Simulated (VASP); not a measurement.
Here is a VASP 6.6.1 calculation.

File INCAR:

```
SYSTEM = Rb
  PREC = Accurate
  ENCUT = 500
  EDIFF = 1E-6
  ISMEAR = 1
  SIGMA = 0.1
  LREAL = .FALSE.
  LASPH = .TRUE.
  NELM = 120
  ALGO = Normal
  ISIF = 2
  LWAVE = .FALSE.
  LCHARG = .TRUE.
  LELF = .TRUE.
  LVHAR = .TRUE.
  NBANDS = 10
  GGA_COMPAT = .FALSE.
```

KPOINTS

```
regular mesh
0
G
  5 5 5
  0 0 0
```

Contents of POSCAR:

```
Rb
1.0
    4.6509529807     -0.0000000258     -0.0000000446
   -1.5503176360      4.3849605308     -0.0000000446
   -1.5503176360     -2.1924802010      3.7974872514
Rb
1
Direct
    0.0000000000      0.0000000000      0.0000000000
```

Potentials or basis: VASP PAW LDA potentials, release 64 (Rb_sv).

Command:

```bash
$ cat potpaw_LDA.64/Rb_sv/POTCAR > POTCAR
$ mpirun -np 1 vasp_std > vasp.out
```

(1) What does it give for the pressure?

(2) What does it give for the band gap on the k mesh?

## Answers

(1) 0.0 GPa.

(2) zero (an odd number of electrons rules out a gap without spin polarisation).

Timing: the LDA single point behind this took 4.8 s (wall time) on one MPI rank of Intel Xeon 8481C. The host was shared, so the time is rough.
